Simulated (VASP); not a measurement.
# PbS: single point with PBE

PbS:

```xyz
2
Lattice="0.0000 2.9736 2.9736 2.9736 0.0000 2.9736 2.9736 2.9736 0.0000" Properties=species:S:1:pos:R:3 pbc="T T T"
Pb    0.0000    0.0000    0.0000
S     2.9736    2.9736    2.9736
```

```json
{
  "Program": "VASP 6.6.1",
  "Task": "single point",
  "Functional": "PBE",
  "Potentials or basis": "VASP PAW PBE potentials, release 64 (Pb_d, S)",
  "Cutoff": "500 eV",
  "k mesh": "6 × 6 × 6",
  "Occupations": "gaussian, width 0.01 eV",
  "Spin": "no spin polarisation",
  "Dipole correction": "no",
  "Further INCAR settings": "ALGO = Normal; EDIFF = 1e-06; NBANDS = 17"
}
```

| Property | Result |
| --- | --- |
| Pressure | 1.6 GPa |
| Band gap on the k mesh | 0.39 eV |

Levels at points of the mesh, in eV from the valence-band top:
```tsv
k point	band 7	band 8	band 9	band 10	band 11	band 12	band 13	band 14
(0.00, 0.00, 0.00)	-6.04	-2.13	-2.13	-2.13	5.20	5.20	5.20	6.76
(0.50, 0.00, 0.00)	-8.79	-1.74	-1.74	0.00	0.39	1.99	1.99	8.66
(0.50, 0.50, 0.00)	-7.18	-5.12	-3.38	-3.38	3.91	5.56	5.66	5.66
```

Run time: 13 s on 1 thread of Intel Xeon 8259CL, on a shared host, peak memory 0.17 GiB.

Caveat: spin-orbit coupling is left out, which moves the levels of the heavy elements. A k mesh can miss the band edges.
